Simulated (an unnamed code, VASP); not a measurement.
## HfSi2B2 in VASP and in the unnamed code

```xyz
5
Lattice="-1.9906 1.9906 3.8676 1.9906 -1.9906 3.8676 1.9906 1.9906 -3.8676" Properties=species:S:1:pos:R:3 pbc="T T T"
Hf    0.0000    0.0000    0.0000
Si    0.0000    0.0000    5.0467
Si    0.0000    0.0000    2.6884
B     0.0000    1.9906    1.9338
B     1.9906    0.0000    1.9338
```

Change from the starting cell: species swapped into the SmCo2Ge2 type (I4/mmm, No. 139).

Alike in both runs: functional PBE; k mesh 14 × 14 × 14; occupations gaussian, width 0.1 eV; no spin polarisation.

The unnamed code relaxed the structure, and its values are those at the end. VASP's run is a single point on that final structure, the one shown.

|  | VASP | unnamed code |
| --- | --- | --- |
| version | VASP 6.6.1 | unnamed code |
| potentials or method | VASP PAW PBE potentials, release 64 (Hf_pv, Si, B) | scalar-relativistic, plane waves, PAW |
| plane-wave cutoff (eV) | 520 | 420 |
| valence electrons in the cell | 24 | 40 |

|  | VASP | unnamed code | unnamed code less VASP |
| --- | --- | --- | --- |
| gap on the k mesh at the Fermi level (eV) | none | none | - |
| pressure (GPa) | -0.6 | 0.0 | +0.56 |
| rms of the force components (eV/Å) | 0.008 | 0.001 | -0.0063 |

A gap of «none» marks a metal or a gap that the smearing closes. VASP's potentials hold 24 valence electrons a cell and the unnamed code's 40, so a difference there can come from the potentials and not from the codes.

Spin-orbit coupling is off throughout.

How long it took:

- unnamed code: 163 s of wall time on 1 thread of an Intel Xeon Platinum 8488C (Sapphire Rapids), started by `dft run input.yaml --threads 1 --pin off --max-ram 2560MiB --backend cpu --events-out ev --progress --plain --runs-dir out`.

Each run was timed once on a shared host, so it is rough. The unnamed code's time covers its whole relaxation, of 11 steps. The unnamed code was a development build.
